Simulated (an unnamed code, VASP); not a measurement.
**KCl: VASP beside the unnamed code**

```
K Cl
1.0
     0.00000    3.16731    3.16731
     3.16731    0.00000    3.16731
     3.16731    3.16731    0.00000
K Cl
1 1
Direct
  0.00000 0.00000 0.00000
  0.50000 0.50000 0.50000
```

Alike in both runs: task single point; functional PBE0; k mesh 4 × 4 × 4; occupations fermi-dirac, width 0.05 eV; no spin polarisation.

|  | VASP | unnamed code |
| --- | --- | --- |
| version | VASP 6.6.1 | unnamed code |
| potentials or method | VASP PAW PBE potentials, release 64 (K_sv, Cl) | unnamed-code PAW |
| plane-wave cutoff (eV) | 520 | 420 |
| valence electrons in the cell | 16 | 16 |

|  | VASP | unnamed code | unnamed code less VASP |
| --- | --- | --- | --- |
| gap on the k mesh at the Fermi level (eV) | 7.18 | 7.17 | -0.011 |
| least direct gap on the mesh (eV) | 7.18 | 7.17 | -0.011 |
| pressure (GPa) | 0.0 | 0.1 | +0.01 |

The k mesh is coarse, so the values compare programs but aren't converged.

Time and hardware:

- unnamed code: 6 s of wall time on 1 NVIDIA H100 GPU, with 2 threads of an AMD EPYC 7R13 (Zen 3).

Each time is that of a single run on a shared host, so it is rough. A run may also have computed things that aren't shown. The unnamed code was a development build.
